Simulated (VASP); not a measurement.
# LiMgOF (an interface model) in VASP: single point with LDA

Aim: the single point of LiMgOF (an interface model) with LDA.

Program: VASP 6.6.1. These are calculated values, not measurements. Logs are shortened: lines on timing, memory, paths and dates and some standing lists are left out, and cuts for length are marked.

## (1) The cell of the first run

The cell holds layers of an interface, 16 atoms: a = 2.942 Å, b = 2.942 Å, c = 16.014 Å, α = 90.00°, β = 90.00°, γ = 90.00°.

## (2) Single point, LDA

INCAR

```
SYSTEM = LiMgOF
ALGO = Normal
EDIFF = 1E-6
ENCUT = 650
GGA_COMPAT = .FALSE.
ISIF = 2
ISMEAR = 0
LASPH = .TRUE.
LCHARG = .FALSE.
LREAL = .FALSE.
LWAVE = .FALSE.
NBANDS = 50
NELM = 120
PREC = Accurate
SIGMA = 0.03
```

KPOINTS

```
k-points
0
G
  8 8 2
  0 0 0
```

POSCAR

```
LiMgOF
1.0
    2.9420219319      0.0000000000      0.0000000000
    0.0000000000      2.9420219319      0.0000000000
    0.0000000000      0.0000000000     16.0143415825
Mg O Li F
4 4 4 4
Direct
    0.0000000000      0.0000000000     -0.0000446165
    0.5000000000      0.5000000000      0.1294168940
    1.0000000000      1.0000000000      0.2602944768
    0.5000000000      0.5000000000      0.3897559873
    0.5000000000      0.5000000000     -0.0017442900
    0.0000000000      1.0000000000      0.1297270491
    0.5000000000      0.5000000000      0.2599843217
    0.0000000000      1.0000000000      0.3914556608
    1.0000000000      1.0000000000      0.5146984768
    0.5000000000      0.5000000000      0.6360205514
    1.0000000000      1.0000000000      0.7536908194
    0.5000000000      0.5000000000      0.8750128940
    0.5000000000      0.5000000000      0.5175925362
    1.0000000000      1.0000000000      0.6351734715
    0.5000000000      0.5000000000      0.7545378993
    1.0000000000      1.0000000000      0.8721188346
```

Potentials or basis: VASP PAW LDA potentials, release 64 (Mg, O, Li_sv, F).

On the command line:

```console
> cat potpaw_LDA.64/Mg/POTCAR potpaw_LDA.64/O/POTCAR potpaw_LDA.64/Li_sv/POTCAR potpaw_LDA.64/F/POTCAR > POTCAR
> mpirun -np 1 vasp_std > vasp.out
```

OUTCAR:

```text
SYSTEM = LiMgOF
   EDIFF = 1E-6
   ENCUT = 650
   ISIF = 2
   ISMEAR = 0
   LASPH = .TRUE.
   LREAL = .FALSE.
   NELM = 120
   PREC = Accurate

 ion  position               nearest neighbor table
   1  0.000  0.000  1.000-  16 2.05   6 2.08   5 2.08   5 2.08   5 2.08   5 2.08  12 2.89  12 2.89
                            12 2.89  12 2.89   2 2.94   2 2.94   2 2.94   2 2.94
   2  0.500  0.500  0.129-   6 2.08   6 2.08   6 2.08   6 2.08   7 2.09   5 2.10   1 2.94   1 2.94
                             1 2.94   1 2.94   3 2.95   3 2.95   3 2.95   3 2.95
   3  0.000  0.000  0.260-   7 2.08   7 2.08   7 2.08   7 2.08   6 2.09   8 2.10   4 2.94   4 2.94
                             4 2.94   4 2.94   2 2.95   2 2.95   2 2.95   2 2.95
   4  0.500  0.500  0.390-  13 2.05   7 2.08   8 2.08   8 2.08   8 2.08   8 2.08   9 2.89   9 2.89
                             9 2.89   9 2.89   3 2.94   3 2.94   3 2.94   3 2.94
   5  0.500  0.500  0.998-  12 1.97   1 2.08   1 2.08   1 2.08   1 2.08   2 2.10
   6  0.000  0.000  0.130-   1 2.08   2 2.08   2 2.08   2 2.08   2 2.08   3 2.09
   7  0.500  0.500  0.260-   4 2.08   3 2.08   3 2.08   3 2.08   3 2.08   2 2.09
   8  0.000  0.000  0.391-   9 1.97   4 2.08   4 2.08   4 2.08   4 2.08   3 2.10
   9  0.000  0.000  0.515-  14 1.93   8 1.97  13 2.08  13 2.08  13 2.08  13 2.08   4 2.89   4 2.89
                             4 2.89   4 2.89
  10  0.500  0.500  0.636-  13 1.90  15 1.90  14 2.08  14 2.08  14 2.08  14 2.08
  11  0.000  0.000  0.754-  16 1.90  14 1.90  15 2.08  15 2.08  15 2.08  15 2.08
  12  0.500  0.500  0.875-  15 1.93   5 1.97  16 2.08  16 2.08  16 2.08  16 2.08   1 2.89   1 2.89
                             1 2.89   1 2.89
  13  0.500  0.500  0.518-  10 1.90   4 2.05   9 2.08   9 2.08   9 2.08   9 2.08
  14  0.000  0.000  0.635-  11 1.90   9 1.93  10 2.08  10 2.08  10 2.08  10 2.08
  15  0.500  0.500  0.755-  10 1.90  12 1.93  11 2.08  11 2.08  11 2.08  11 2.08
  16  0.000  0.000  0.872-  11 1.90   1 2.05  12 2.08  12 2.08  12 2.08  12 2.08

  LATTYP: Found a simple tetragonal cell.
 ALAT       =     2.9420219319
 C/A-ratio  =     5.4433114209

  Lattice vectors:

 A1 = (   2.9420219319,   0.0000000000,   0.0000000000)
 A2 = (   0.0000000000,   2.9420219319,   0.0000000000)
 A3 = (   0.0000000000,   0.0000000000,  16.0143415825)

Analysis of symmetry for initial positions (statically):
=====================================================================
 Subroutine PRICEL returns:
 Original cell was already a primitive cell.

 Routine SETGRP: Setting up the symmetry group for a
 simple tetragonal supercell.

 Subroutine GETGRP returns: Found 16 space group operations
 (whereof  8 operations were pure point group operations)
 out of a pool of 16 trial point group operations.

The static configuration has the point symmetry C_4v.
 The point group associated with its full space group is D_4h.
[... 153 lines left out ...]
   NELECT =      72.0000    total number of electrons
   NUPDOWN=      -1.0000    fix difference up-down
   EMIN   =  10.00;   EMAX   =-10.00  energy-range for DOS
   EFERMI =   0.00;   METHOD = LEGACY
   ISMEAR =     0;   SIGMA  =   0.03  broadening in eV -4-tet -1-fermi 0-gaus
   EFERMI_NEDOS =   21; number of points for ismear=-14 and -15
   IALGO  =     38    algorithm
   IMIX   =      4    mixing-type and parameters
     AMIX     =   0.40;   BMIX     =  1.00
     AMIX_MAG =   1.60;   BMIX_MAG =  1.00
  volume/ion in A,a.u.               =       8.66        58.46
  Fermi-wavevector in a.u.,A,eV,Ry     =   1.315988  2.486857 23.562913  1.731825
  Thomas-Fermi vector in A             =   2.446132
   LORBIT       =      0    0 simple, 1 ext, 2 COOP (PROOUT), +10 PAW based schemes
   GGA     = CA    functional components
   LHFCALC =     F    Hartree Fock is set to
   AEXX    =    0.0000 exact exchange contribution
   IVDW    =     0    specifies the selected vdW correction
   LEPSILON=     F    determine dielectric tensor
   LRPA    =     F    only Hartree local field effects (RPA)
 non-spin polarized calculation
 Gauss-broadening in eV      SIGMA  =   0.03
  energy-cutoff  :      650.00
  volume of cell :      138.61
 maximum number of plane-waves:      5320
   NGX = 13   NGY = 13   NGZ = 67

 number of electron      71.9999942 magnetization

 Free energy of the ion-electron system (eV)
  ---------------------------------------------------
  ext. energy  EPLUGINS =         0.00000000
  ---------------------------------------------------
  free energy    TOTEN  =       -95.45239988 eV

  energy without entropy =      -95.45239988  energy(sigma->0) =      -95.45239988

 E-fermi :   2.4371     XC(G=0): -11.2005

 val. band max:        2.2537374003   @ k =   0.0000   0.0000   0.5000
 cond. band min:       7.5643038041   @ k =   0.0000   0.0000   0.0000
 fundamental gap:      5.3105664037
 Fermi energy:         2.4370754214

 k-point     1 :       0.0000    0.0000    0.0000
  band No.  band energies     occupation
      1     -40.2627      2.00000
      2     -40.2125      2.00000
      3     -40.0646      2.00000
      4     -40.0640      2.00000
      5     -20.1681      2.00000
      6     -20.1223      2.00000
[... 1213 lines left out ...]
     47      14.7117      0.00000
     48      14.7117      0.00000

 [... further k-points ...]

 [bands above 48 left out]

------------------------ aborting loop because EDIFF is reached ----------------------------------------

  FORCE on cell =-STRESS in cart. coord.  units (eV):
  Direction    XX          YY          ZZ          XY          YZ          ZX
  --------------------------------------------------------------------------------------
  -------------------------------------------------------------------------------------
  Total       -5.3021652     -5.3021652     -2.7082961      0.0000000      0.0000000      0.0000000
  in kB      -61.2862344    -61.2862344    -31.3044322      0.0000000      0.0000000      0.0000000
  external PRESSURE =     -51.2923003 kB  Pullay stress =       0.0000000 kB

 VOLUME and BASIS-vectors are now :
 -----------------------------------------------------------------------------
  energy-cutoff  :      650.00
  volume of cell :      138.61
      direct lattice vectors                 reciprocal lattice vectors
     2.942021932  0.000000000  0.000000000     0.339902293  0.000000000  0.000000000
     0.000000000  2.942021932  0.000000000     0.000000000  0.339902293  0.000000000
     0.000000000  0.000000000 16.014341582     0.000000000  0.000000000  0.062444028

 POSITION                                       TOTAL-FORCE (eV/Angst)
 -----------------------------------------------------------------------------------
      0.00000      0.00000     16.01363        -0.000000     -0.000000     -0.014157
      1.47101      1.47101      2.07253        -0.000000     -0.000000     -0.004350
      0.00000      0.00000      4.16844        -0.000000      0.000000      0.004350
      1.47101      1.47101      6.24169        -0.000000      0.000000      0.014157
      1.47101      1.47101     15.98641         0.000000     -0.000000      0.044806
      0.00000      0.00000      2.07749        -0.000000     -0.000000      0.010618
[... 8 lines left out ...]
      1.47101      1.47101     12.08343        -0.000000     -0.000000      0.010964
      0.00000      0.00000     13.96641        -0.000000     -0.000000      0.051423
 -----------------------------------------------------------------------------------
    total drift:                                0.000000     -0.000000     -0.000009

  FREE ENERGIE OF THE ION-ELECTRON SYSTEM (eV)
  ---------------------------------------------------
  free  energy   TOTEN  =       -95.4523998803 eV

  energy  without entropy=      -95.4523998803  energy(sigma->0) =      -95.45239988
```

OSZICAR:

```text
N       E                     dE             d eps       ncg     rms          rms(c)
DAV:   1     0.581691175389E+03    0.58169E+03   -0.42160E+04  3064   0.175E+03
DAV:   2    -0.524200507751E+02   -0.63411E+03   -0.61028E+03  3428   0.410E+02
DAV:   3    -0.963603818607E+02   -0.43940E+02   -0.43674E+02  3800   0.105E+02
DAV:   4    -0.103814013169E+03   -0.74536E+01   -0.74314E+01  5744   0.215E+01
DAV:   5    -0.103952175890E+03   -0.13816E+00   -0.13815E+00  3854   0.374E+00    0.166E+01
DAV:   6    -0.957296974919E+02    0.82225E+01   -0.29568E+01  3380   0.235E+01    0.523E+00
DAV:   7    -0.956077015004E+02    0.12200E+00   -0.12243E+00  4160   0.438E+00    0.338E+00
DAV:   8    -0.954650938616E+02    0.14261E+00   -0.29527E-01  3790   0.334E+00    0.693E-01
DAV:   9    -0.954538017761E+02    0.11292E-01   -0.46307E-02  4118   0.124E+00    0.198E-01
DAV:  10    -0.954533477479E+02    0.45403E-03   -0.75293E-03  4014   0.519E-01    0.132E-01
DAV:  11    -0.954527732760E+02    0.57447E-03   -0.10672E-03  4118   0.232E-01    0.483E-02
DAV:  12    -0.954524677953E+02    0.30548E-03   -0.25612E-04  4414   0.204E-01    0.208E-02
DAV:  13    -0.954524136521E+02    0.54143E-04   -0.29425E-04  3974   0.139E-01    0.171E-02
DAV:  14    -0.954523981455E+02    0.15507E-04   -0.87354E-05  4518   0.798E-02    0.761E-03
DAV:  15    -0.954523999367E+02   -0.17912E-05   -0.32230E-05  4032   0.278E-02    0.425E-03
DAV:  16    -0.954523998803E+02    0.56443E-07   -0.25588E-06  3296   0.763E-03
   1 F= -.95452400E+02 E0= -.95452400E+02  d E =-.315048E-19
```

Run time: 8.5 min. Hardware: 1 thread of Intel Xeon 8481C, shared host; peak memory 0.37 GiB.

What came out:

| Item | Value |
| --- | --- |
| Free energy | -95.4524 eV |
| Pressure | -5.1 GPa |
| Largest force | 0.051 eV/Å |
| Band gap on the k mesh | 5.31 eV |

Forces on the atoms (eV/Å):
```
Mg   0.000  0.000 -0.014
Mg   0.000  0.000 -0.004
Mg   0.000  0.000  0.004
Mg   0.000  0.000  0.014
O    0.000  0.000  0.045
O    0.000  0.000  0.011
O    0.000  0.000 -0.011
O    0.000  0.000 -0.045
Li   0.000  0.000 -0.009
Li   0.000  0.000 -0.008
Li   0.000  0.000  0.008
Li   0.000  0.000  0.009
F    0.000  0.000 -0.051
F    0.000  0.000 -0.011
F    0.000  0.000  0.011
F    0.000  0.000  0.051
```

Stress tensor (GPa, compression positive):
```
-6.13  0.00  0.00
 0.00 -6.13  0.00
 0.00  0.00 -3.13
```

Levels at points of the mesh, in eV from the valence-band top:
| k point | band 32 | band 33 | band 34 | band 35 | band 36 | band 37 | band 38 | band 39 | band 40 | band 41 |
| --- | --- | --- | --- | --- | --- | --- | --- | --- | --- | --- |
| (0.00, 0.00, 0.00) | -0.35 | -0.28 | -0.28 | 0.00 | 0.00 | 5.31 | 6.29 | 6.51 | 8.33 | 8.44 |
| (0.50, 0.00, 0.00) | -0.81 | -0.61 | -0.61 | -0.42 | -0.42 | 7.55 | 7.55 | 8.19 | 8.19 | 8.58 |
| (0.50, 0.50, 0.00) | -1.60 | -1.58 | -1.58 | -1.08 | -1.08 | 9.41 | 9.41 | 10.40 | 10.40 | 10.46 |
| (0.00, 0.00, 0.50) | -0.35 | -0.28 | -0.28 | 0.00 | 0.00 | 5.37 | 5.95 | 7.17 | 7.46 | 9.31 |
| (0.50, 0.00, 0.50) | -0.82 | -0.61 | -0.61 | -0.42 | -0.42 | 7.59 | 7.59 | 8.06 | 8.06 | 8.70 |
| (0.50, 0.50, 0.50) | -1.60 | -1.58 | -1.58 | -1.08 | -1.08 | 9.42 | 9.42 | 10.40 | 10.40 | 10.47 |
